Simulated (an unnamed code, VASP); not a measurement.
# Two plane-wave programs on Li2IF

```
F Li I
1.0
     3.79315    0.00000    0.00000
     0.00000    3.79315    0.00000
     0.00000    0.00000    5.17753
F Li I
1 2 1
Direct
  0.00000 0.00000 0.00000
  0.00000 0.00000 0.50000
  0.50000 0.50000 0.00000
  0.50000 0.50000 0.50000
```

Change from the starting cell: biaxial_xy strain -2.5%.

Alike in both runs: task single point; functional HSE06; k mesh 4 × 4 × 4; no spin polarisation.

|  | VASP | unnamed code |
| --- | --- | --- |
| version | VASP 6.6.1 | unnamed code |
| potentials or method | VASP PAW PBE potentials, release 64 (F, Li_sv, I) | plane waves, PAW |
| plane-wave cutoff (eV) | 650 | 420 |
| occupations | gaussian, width 0.01 eV | fixed |
| valence electrons in the cell | 20 | 30 |

The unnamed code gave:

```
gap on the k mesh at the Fermi level (eV) : 5.07
pressure (GPa)                            : 1.5
```

Problem. Which values does VASP return?

Solution. gap on the k mesh at the Fermi level (eV): 5.07; pressure (GPa): 1.2.

VASP's potentials hold 20 valence electrons a cell and the unnamed code's 30, so a difference there can come from the potentials and not from the codes. The unnamed code's warnings: stress exchange threshold loose, stress scf threshold loose.

Neither program's run includes spin-orbit coupling.

How long it took:

- unnamed code: 22 s of wall time on 4 threads of an Arm Neoverse V2, started by `dft run input.yaml --threads 4 --pin off --max-ram 3686MiB --backend cpu --events-out ev --progress --plain --runs-dir out`.

Each time is that of a single run on a shared host, so it is rough. A time includes anything else that the run computed. The unnamed code was a development build.
